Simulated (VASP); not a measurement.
Set up this calculation in VASP 6.6.1, as the native input.

- Task: single point
- Functional: PBEsol
- Potentials or basis: VASP PAW PBE potentials, release 64 (Co)
- Cutoff: 600 eV
- k mesh: 13 × 13 × 13
- Occupations: fermi-dirac, width 0.1 eV
- Spin: no spin polarisation
- Dipole correction: no
- Further INCAR settings: ALGO = Normal; EDIFF = 1e-06; NBANDS = 16

The structure of Co lies in POSCAR:

```
Co
1.0
    0.0000000000      2.5177577645      2.5177577645
    2.5177577645      0.0000000000      2.5177577645
    2.5177577645      2.5177577645      0.0000000000
Co
2
Direct
    0.1250000000      0.1250000000      0.1250000000
    0.8750000000      0.8750000000      0.8750000000
```

This isn't the form of Co at room conditions, which is hcp.

One way to write it, as run:

INCAR

```
ALGO = Normal ; EDIFF = 1E-6
ENCUT = 600 ; GGA = PS
GGA_COMPAT = False ; ISIF = 2
ISMEAR = -1 ; LASPH = True
LCHARG = False ; LREAL = False
LWAVE = False ; NBANDS = 16
NELM = 120 ; PREC = Accurate
SIGMA = 0.1
```

KPOINTS

```
k-points
0
Gamma
  13 13 13
```

Potentials or basis: VASP PAW PBE potentials, release 64 (Co).

Command:

```console
$ cat potpaw_PBE.64/Co/POTCAR > POTCAR
$ mpirun -np 1 vasp_std > vasp.out
```

It gave:

- Pressure: -13.7 GPa
- Band gap on the k mesh: zero (bands 9 and 10 overlap by 0.74 eV)

Caveat: the cell stands under tension; the PAW data sets were made with another functional, which shifts forces and pressure a little; the run has no spin polarisation.

Wall time 24 s on 1 thread of AMD EPYC 9R45 96-Core Processor (Zen 5), on a shared host, peak memory 0.15 GiB.
